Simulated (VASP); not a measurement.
A run of VASP 6.6.1:

Contents of INCAR:

```
PREC = Accurate
ENCUT = 400
EDIFF = 1E-8
ISMEAR = -1
SIGMA = 0.05
LREAL = F
LASPH = T
NELM = 120
ALGO = Normal
ISIF = 2
LWAVE = F
LCHARG = F
LEFG = T
NBANDS = 11
GGA_COMPAT = F
```

Contents of KPOINTS:

```
regular mesh
0
Gamma
  18 18 18
```

Contents of POSCAR:

```
Pd
1.0
    0.0000000000      1.9643490000      1.9449000000
    1.9643490000      0.0000000000      1.9449000000
    1.9643490000      1.9643490000      0.0000000000
Pd
1
Direct
    0.0000000000      0.0000000000      0.0000000000
```

Potentials or basis: VASP PAW LDA potentials, release 64 (Pd).

Command:

```console
$ cat potpaw_LDA.64/Pd/POTCAR > POTCAR
$ mpirun -np 1 vasp_std > vasp.out
```

Hardware: 1 thread of Intel Xeon 8481C, with other jobs on the host.

Question: How long does it take, and how much memory?

Answer: Wall time 42 s on 1 thread of Intel Xeon 8481C, with other jobs on the host, peak memory 0.16 GiB. Counts: scf iterations 12, k points 480.
